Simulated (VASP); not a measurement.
# Li3ZrO (P-3m1) in VASP: single point with PBE

Aim: the single point of Li3ZrO with PBE.

Everything below comes from runs of VASP 6.6.1. Logs are shortened: lines on timing, memory, paths and dates and some standing lists are left out, and cuts for length are marked.

## Step 1: The cell of the first run

Symmetry: P-3m1, No. 164, trigonal system. Conventional cell: a = 3.154 Å, b = 3.154 Å, c = 19.937 Å, α = 90.00°, β = 90.00°, γ = 120.00°. Li (site symmetry 3m) has 3 O at 2.06 Å within 2.7 Å. Li (site symmetry 3m) has 12 Li at 2.98 to 3.36 Å within 3.9 Å. Li (site symmetry 3m) has 12 Li at 2.98 to 3.15 Å within 3.9 Å. Zr (site symmetry 3m) has 3 O at 2.29 Å and 3 Li at 2.97 Å and 9 Zr at 3.10 to 3.15 Å within 3.2 Å. Within 2.7 Å of O (site symmetry 3m) lie 3 Li at 2.06 Å and 3 Zr at 2.29 Å.

## Step 2: Single point, PBE (17.18 Å³/atom)

INCAR

```
PREC     = Accurate       # precision mode
ENCUT    = 750            # plane-wave cutoff, eV
EDIFF    = 1E-6           # SCF threshold, eV
ISMEAR   = 0              # smearing method
SIGMA    = 0.1            # smearing width, eV
LREAL    = False          # projectors in reciprocal space
LASPH    = True           # aspherical terms in the spheres
NELM     = 120            # most SCF steps
ALGO     = Normal         # electronic algorithm
ISIF     = 2              # what is computed and relaxed
LWAVE    = False          # write WAVECAR
LCHARG   = True           # write CHGCAR
GGA      = PE             # functional
LELF     = True           # ELF
LVHAR    = True         
NBANDS   = 38             # bands
GGA_COMPAT= False
```

KPOINTS

```
Automatic mesh
0
Gamma
  12 12 2
```

POSCAR

```
Li3ZrO
1.0
    3.1542248613      0.0000000000      0.0000000000
   -1.5771124306      2.7316388592      0.0000000000
    0.0000000000      0.0000000000     19.9368773053
Li Zr O
6 2 2
Direct
    0.6666666667      0.3333333333      0.1808349179
    0.3333333333      0.6666666667      0.3223555122
    0.6666666667      0.3333333333      0.4409472752
    0.3333333333      0.6666666667      0.8191650821
    0.6666666667      0.3333333333      0.6776444878
    0.3333333333      0.6666666667      0.5590527248
    0.3333333333      0.6666666667      0.0630270929
    0.6666666667      0.3333333333      0.9369729071
    0.0000000000      0.0000000000      0.1327627984
    0.0000000000      0.0000000000      0.8672372016
```

Potentials or basis: VASP PAW PBE potentials, release 64 (Li_sv, Zr_sv, O).

Started as:

```console
cat potpaw_PBE.64/Li_sv/POTCAR potpaw_PBE.64/Zr_sv/POTCAR potpaw_PBE.64/O/POTCAR > POTCAR
mpirun -np 1 vasp_std > vasp.out
```

OUTCAR:

```text
PREC = Accurate
   ENCUT = 750
   EDIFF = 1E-6
   ISMEAR = 0
   LREAL = False
   LASPH = True
   NELM = 120
   ISIF = 2
   GGA = PE

 ion  position               nearest neighbor table
   1  0.667  0.333  0.181-   9 2.06   9 2.06   9 2.06   7 2.97   7 2.97   7 2.97
   2  0.333  0.667  0.322-
   3  0.667  0.333  0.441-
   4  0.333  0.667  0.819-  10 2.06  10 2.06  10 2.06   8 2.97   8 2.97   8 2.97
   5  0.667  0.333  0.678-
   6  0.333  0.667  0.559-
   7  0.333  0.667  0.063-   9 2.29   9 2.29   9 2.29   1 2.97   1 2.97   1 2.97   8 3.10   8 3.10
                             8 3.10
   8  0.667  0.333  0.937-  10 2.29  10 2.29  10 2.29   4 2.97   4 2.97   4 2.97   7 3.10   7 3.10
                             7 3.10
   9  0.000  0.000  0.133-   1 2.06   1 2.06   1 2.06   7 2.29   7 2.29   7 2.29
  10  0.000  0.000  0.867-   4 2.06   4 2.06   4 2.06   8 2.29   8 2.29   8 2.29

  LATTYP: Found a hexagonal cell.
 ALAT       =     3.1542248613
 C/A-ratio  =     6.3206899260

  Lattice vectors:

 A1 = (   3.1542248613,   0.0000000000,   0.0000000000)
 A2 = (  -1.5771124306,   2.7316388592,   0.0000000000)
 A3 = (   0.0000000000,   0.0000000000,  19.9368773053)

Analysis of symmetry for initial positions (statically):
=====================================================================
 Subroutine PRICEL returns:
 Original cell was already a primitive cell.

 Routine SETGRP: Setting up the symmetry group for a
 hexagonal supercell.

 Subroutine GETGRP returns: Found 12 space group operations
 (whereof 12 operations were pure point group operations)
 out of a pool of 24 trial point group operations.

The static configuration has the point symmetry D_3d.

Analysis of symmetry for dynamics (positions and initial velocities):
=====================================================================
 Subroutine PRICEL returns:
 Original cell was already a primitive cell.

 Routine SETGRP: Setting up the symmetry group for a
 hexagonal supercell.

 Subroutine GETGRP returns: Found 12 space group operations
 (whereof 12 operations were pure point group operations)
 out of a pool of 24 trial point group operations.

The dynamic configuration has the point symmetry D_3d.

 Subroutine INISYM returns: Found 12 space group operations
 (whereof 12 operations are pure point group operations),
 and found     1 'primitive' translations

----------------------------------------------------------------------------------------

                                     Primitive cell

  volume of cell :     171.7802

  direct lattice vectors                    reciprocal lattice vectors
     3.154224861  0.000000000  0.000000000     0.317035102  0.183040301  0.000000000
    -1.577112431  2.731638859  0.000000000     0.000000000  0.366080603  0.000000000
     0.000000000  0.000000000 19.936877305     0.000000000  0.000000000  0.050158306

  length of vectors
     3.154224861  3.154224861 19.936877305     0.366080603  0.366080603  0.050158306

  position of ions in fractional coordinates (direct lattice)
     0.666666667  0.333333333  0.180834918
     0.333333333  0.666666667  0.322355512
     0.666666667  0.333333333  0.440947275
     0.333333333  0.666666667  0.819165082
     0.666666667  0.333333333  0.677644488
     0.333333333  0.666666667  0.559052725
     0.333333333  0.666666667  0.063027093
     0.666666667  0.333333333  0.936972907
     0.000000000  0.000000000  0.132762798
     0.000000000  0.000000000  0.867237202

  ion indices of the primitive-cell ions
   primitive index   ion index
                 1           1
                 2           2
                 3           3
                 4           4
                 5           5
                 6           6
                 7           7
                 8           8
                 9           9
                10          10

----------------------------------------------------------------------------------------

 KPOINTS: Automatic mesh

Automatic generation of k-mesh.
 Grid dimensions read from file:
 generate k-points for:   12   12    2

 Generating k-lattice:

  Cartesian coordinates                     Fractional coordinates (reciprocal lattice)
     0.026419592  0.015253358  0.000000000     0.083333333  0.000000000  0.000000000
     0.000000000  0.030506717  0.000000000     0.000000000  0.083333333  0.000000000
     0.000000000  0.000000000  0.025079153     0.000000000  0.000000000  0.500000000

  Length of vectors
     0.030506717  0.030506717  0.025079153

  Shift w.r.t. Gamma in fractional coordinates (k-lattice)
     0.000000000  0.000000000  0.000000000

 Subroutine IBZKPT returns following result:
 ===========================================

 Found     38 irreducible k-points:

 Following reciprocal coordinates:
            Coordinates               Weight
  0.000000  0.000000  0.000000      1.000000
  0.083333  0.000000  0.000000      6.000000
  0.166667  0.000000  0.000000      6.000000
  0.250000  0.000000  0.000000      6.000000
  0.333333  0.000000  0.000000      6.000000
  0.416667  0.000000  0.000000      6.000000
[... 16 lines left out ...]
  0.250000  0.000000  0.500000      6.000000
  0.333333  0.000000  0.500000      6.000000
 [... further k-points ...]
   k-points           NKPTS =     38   k-points in BZ     NKDIM =     38   number of bands    NBANDS=     38
   number of dos      NEDOS =    301   number of ions     NIONS =     10
   total plane-waves  NPLWV = 141120
   dimension x,y,z NGX =    28 NGY =   28 NGZ =  180
   dimension x,y,z NGXF=    56 NGYF=   56 NGZF=  360
   ions per type =               6   2   2
   NGX,Y,Z   is equivalent  to a cutoff of  14.76, 14.76, 15.01 a.u.
   NGXF,Y,Z  is equivalent  to a cutoff of  29.52, 29.52, 30.02 a.u.
 SYSTEM =  unknown system
   PREC   = accura    normal or accurate (medium, high low for compatibility)
   ISTART =      0    job   : 0-new  1-cont  2-samecut
   ICHARG =      2    charge: 1-file 2-atom 10-const
   ISPIN  =      1    spin polarized calculation?
   LNONCOLLINEAR =      F non collinear calculations
   LSORBIT =      F    spin-orbit coupling
   LASPH  =      T    aspherical Exc in radial PAW
   ENCUT  =  750.0 eV  55.12 Ry    7.42 a.u.   7.04  7.04 44.52*2*pi/ulx,y,z
   NELM   =    120;   NELMIN=  2; NELMDL= -5     # of ELM steps
   EDIFF  = 0.1E-05   stopping-criterion for ELM
   LREAL  =      F    real-space projection
[... 7 lines left out ...]
   TEBEG  =    0.0;   TEEND  =   0.0 temperature during run
   PSTRESS=    0.0 pullay stress
   NELECT =      54.0000    total number of electrons
   NUPDOWN=      -1.0000    fix difference up-down
   EMIN   =  10.00;   EMAX   =-10.00  energy-range for DOS
   EFERMI =   0.00;   METHOD = LEGACY
   ISMEAR =     0;   SIGMA  =   0.10  broadening in eV -4-tet -1-fermi 0-gaus
   EFERMI_NEDOS =   21; number of points for ismear=-14 and -15
   IALGO  =     38    algorithm
   IMIX   =      4    mixing-type and parameters
     AMIX     =   0.40;   BMIX     =  1.00
     AMIX_MAG =   1.60;   BMIX_MAG =  1.00
  volume/ion in A,a.u.               =      17.18       115.92
  Fermi-wavevector in a.u.,A,eV,Ry     =   1.113136  2.103523 16.858608  1.239073
  Thomas-Fermi vector in A             =   2.249718
   LORBIT       =      0    0 simple, 1 ext, 2 COOP (PROOUT), +10 PAW based schemes
   GGA     = PE    functional components
   LHFCALC =     F    Hartree Fock is set to
   AEXX    =    0.0000 exact exchange contribution
   IVDW    =     0    specifies the selected vdW correction
   LEPSILON=     F    determine dielectric tensor
   LRPA    =     F    only Hartree local field effects (RPA)
 non-spin polarized calculation
 Gauss-broadening in eV      SIGMA  =   0.10
  energy-cutoff  :      750.00
  volume of cell :      171.78
 maximum number of plane-waves:      8049
   NGX = 15   NGY = 15   NGZ = 89

 number of electron      53.9999989 magnetization

 Free energy of the ion-electron system (eV)
  ---------------------------------------------------
  ext. energy  EPLUGINS =         0.00000000
  ---------------------------------------------------
  free energy    TOTEN  =       -48.83918415 eV

  energy without entropy =      -48.82437063  energy(sigma->0) =      -48.83177739

 E-fermi :   3.4602     XC(G=0):  -8.4958

 val. band max:        3.4372881737   @ k =   0.2500   0.2500   0.5000
 cond. band min:       3.4764638081   @ k =   0.2500   0.1667   0.5000
 fundamental gap:      0.0391756344
 Fermi energy:         3.4601960946

 k-point     1 :       0.0000    0.0000    0.0000
  band No.  band energies     occupation
      1     -45.2408      2.00000
      2     -45.1430      2.00000
      3     -43.2714      2.00000
      4     -43.2713      2.00000
      5     -43.0866      2.00000
      6     -43.0743      2.00000
[... 30 lines left out ...]
     37       6.7731      0.00000
     38       7.8946      0.00000

 k-point     2 :       0.0833    0.0000    0.0000
  band No.  band energies     occupation
      1     -45.2315      2.00000
      2     -45.1366      2.00000
      3     -43.2708      2.00000
      4     -43.2708      2.00000
      5     -43.0859      2.00000
      6     -43.0740      2.00000
[... 30 lines left out ...]
     37       7.1811      0.00000
     38       7.6431      0.00000

 k-point     3 :       0.1667    0.0000    0.0000
  band No.  band energies     occupation
      1     -45.2057      2.00000
      2     -45.1192      2.00000
      3     -43.2692      2.00000
      4     -43.2692      2.00000
      5     -43.0838      2.00000
      6     -43.0730      2.00000
[... 30 lines left out ...]
     37       7.3212      0.00000
[... 781 lines left out ...]
 k-point    23 :       0.2500    0.0000    0.5000
  band No.  band energies     occupation
      1     -45.1694      2.00000
      2     -45.0962      2.00000
      3     -43.2671      2.00000
      4     -43.2671      2.00000
      5     -43.0809      2.00000
      6     -43.0718      2.00000
[... 30 lines left out ...]
     37       7.4269      0.00000
     38       8.0302      0.00000

 k-point    24 :       0.3333    0.0000    0.5000
  band No.  band energies     occupation
      1     -45.1312      2.00000
      2     -45.0746      2.00000
      3     -43.2650      2.00000
      4     -43.2650      2.00000
      5     -43.0778      2.00000
      6     -43.0708      2.00000
[... 30 lines left out ...]
     37       7.8130      0.00000
     38       7.9359      0.00000

 [... further k-points ...]

------------------------ aborting loop because EDIFF is reached ----------------------------------------

  FORCE on cell =-STRESS in cart. coord.  units (eV):
  Direction    XX          YY          ZZ          XY          YZ          ZX
  --------------------------------------------------------------------------------------
  -------------------------------------------------------------------------------------
  Total        0.8319790      0.8319790      0.7898701      0.0000000      0.0000000     -0.0000000
  in kB        7.7597885      7.7597885      7.3670431      0.0000000      0.0000000     -0.0000000
  external PRESSURE =       7.6288734 kB  Pullay stress =       0.0000000 kB

 VOLUME and BASIS-vectors are now :
 -----------------------------------------------------------------------------
  energy-cutoff  :      750.00
  volume of cell :      171.78
      direct lattice vectors                 reciprocal lattice vectors
     3.154224861  0.000000000  0.000000000     0.317035102  0.183040301  0.000000000
    -1.577112431  2.731638859  0.000000000     0.000000000  0.366080603  0.000000000
     0.000000000  0.000000000 19.936877305     0.000000000  0.000000000  0.050158306

 POSITION                                       TOTAL-FORCE (eV/Angst)
 -----------------------------------------------------------------------------------
      1.57711      0.91055      3.60528        -0.000000     -0.000000      0.002052
     -0.00000      1.82109      6.42676         0.000000     -0.000000     -0.002910
      1.57711      0.91055      8.79111        -0.000000     -0.000000      0.003274
     -0.00000      1.82109     16.33159        -0.000000      0.000000     -0.002052
      1.57711      0.91055     13.51012         0.000000      0.000000      0.002910
     -0.00000      1.82109     11.14577         0.000000      0.000000     -0.003274
     -0.00000      1.82109      1.25656        -0.000000      0.000000     -0.022745
      1.57711      0.91055     18.68031        -0.000000     -0.000000      0.022745
      0.00000      0.00000      2.64688        -0.000000      0.000000      0.023586
      0.00000      0.00000     17.29000        -0.000000     -0.000000     -0.023586
 -----------------------------------------------------------------------------------
    total drift:                                0.000000     -0.000000      0.000000

  FREE ENERGIE OF THE ION-ELECTRON SYSTEM (eV)
  ---------------------------------------------------
  free  energy   TOTEN  =       -48.8391841453 eV

  energy  without entropy=      -48.8243706306  energy(sigma->0) =      -48.83177739
```

Wall time 6.2 min (1 thread of Oxide Virtual Turin-like, shared host); peak memory 0.57 GiB.

What came out:

| Item | Value |
| --- | --- |
| Free energy | -48.8392 eV |
| Pressure | 0.8 GPa |
| Largest force | 0.024 eV/Å |
| Band gap on the k mesh | zero (bands 27 and 28 overlap by 2.64 eV) |

Forces in eV/Å, atoms in the order of the input:
```
Li   0.000  0.000  0.002
Li   0.000  0.000 -0.003
Li   0.000  0.000  0.003
Li   0.000  0.000 -0.002
Li   0.000  0.000  0.003
Li   0.000  0.000 -0.003
Zr   0.000  0.000 -0.023
Zr   0.000  0.000  0.023
O    0.000  0.000  0.024
O    0.000  0.000 -0.024
```

The gap in the log of VASP goes by the Fermi energy; the results here count the filled bands.